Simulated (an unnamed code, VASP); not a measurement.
Hf5C3 in VASP and in the unnamed code

Contents of INCAR:

```
PREC = Accurate
ENCUT = 600
EDIFF = 1E-6
ISMEAR = 0
SIGMA = 0.2
LREAL = F
LASPH = T
NELM = 100
ALGO = Normal
ISIF = 3
LWAVE = F
LCHARG = F
GGA = PE
IBRION = 2
NSW = 36
EDIFFG = -0.08
```

KPOINTS

```
regular mesh
0
Gamma
  4 4 3
```

Contents of POSCAR:

```
Hf5C3
1.0
    5.2600000000     -2.3525000000      0.0000000000
    5.2600000000      2.3525000000      0.0000000000
   -5.2591255500      0.0000000000      5.2608744500
Hf C
5 3
Direct
    0.7000000000      0.7000000000      0.8000000000
    0.9000000000      0.9000000000      0.6000000000
    0.1000000000      0.1000000000      0.4000000000
    0.3000000000      0.3000000000      0.2000000000
    0.5000000000      0.5000000000      0.0000000000
    0.8000000000      0.8000000000      0.2000000000
    0.0000000000      0.0000000000      0.0000000000
    0.2000000000      0.2000000000      0.8000000000
```

Input for the unnamed code:

```yaml
crystal:
  lattice:
    - [5.26, -2.3525, 0.0]
    - [5.26, 2.3525, 0.0]
    - [-5.25912555, 0.0, 5.26087445]
  atoms:
    - { symbol: Hf, position: [0.7, 0.7, 0.8] }
    - { symbol: Hf, position: [0.9, 0.9, 0.6] }
    - { symbol: Hf, position: [0.1, 0.1, 0.4] }
    - { symbol: Hf, position: [0.3, 0.3, 0.2] }
    - { symbol: Hf, position: [0.5, 0.5, 0.0] }
    - { symbol: C, position: [0.8, 0.8, 0.2] }
    - { symbol: C, position: [0.0, 0.0, 0.0] }
    - { symbol: C, position: [0.2, 0.2, 0.8] }
basis:
  ecutwfc: 420
kpoints:
  mp_grid: { grid: [4, 4, 3] }
hamiltonian:
  xc: pbe
scf:
  occupations: { method: gaussian, width: 0.2 }
  lower_state_search: "off"
output:
  forces: true
  stress: true
  eigenvalues: true
relax:
  adjacent_minimum: "off"
  f_tol: 0.08
  max_steps: 16
  cell: { stress_tol: 0.8 }
```

Change from the starting cell: built by hand: Hf5C3 ordered-vacancy rocksalt, monoclinic (C2/m, No. 12).

Alike in both runs: task relaxation of cell and atoms; functional PBE; k mesh 4 × 4 × 3; occupations gaussian, width 0.2 eV; no spin polarisation.

```csv
,VASP,unnamed code
version,VASP 6.6.1,unnamed code
potentials or method,"VASP PAW PBE potentials, release 64 (Hf_pv, C)","scalar-relativistic, plane waves, PAW"
plane-wave cutoff (eV),600,420
valence electrons in the cell,62,142
```

```tsv
	VASP	unnamed code	unnamed code less VASP
gap on the k mesh at the Fermi level, each at its own relaxed structure (eV)	none	none	-
relaxed volume (Å³/atom)	15.55	15.62	+0.061
relaxed length of the cell vector where the two differ most in proportion (Å)	5.706	5.718	+0.0124
```

A gap of «none» marks a metal or a gap that the smearing closes. VASP's potentials hold 62 valence electrons a cell and the unnamed code's 142, so a difference there can come from the potentials and not from the codes.

The k mesh is coarse, so the values compare programs but aren't converged. Spin-orbit coupling is off throughout.

How long it took:

- unnamed code: 34 s of wall time on 1 thread of an Intel Xeon 6975P-C (Granite Rapids), started by `dft run input.yaml --threads 1 --pin off --max-ram 2560MiB --backend cpu --events-out ev --progress --plain --runs-dir out`.

Each time is that of a single run on a shared host, so it is rough. The unnamed code's time covers its whole relaxation, of 5 steps. The unnamed code was a development build.
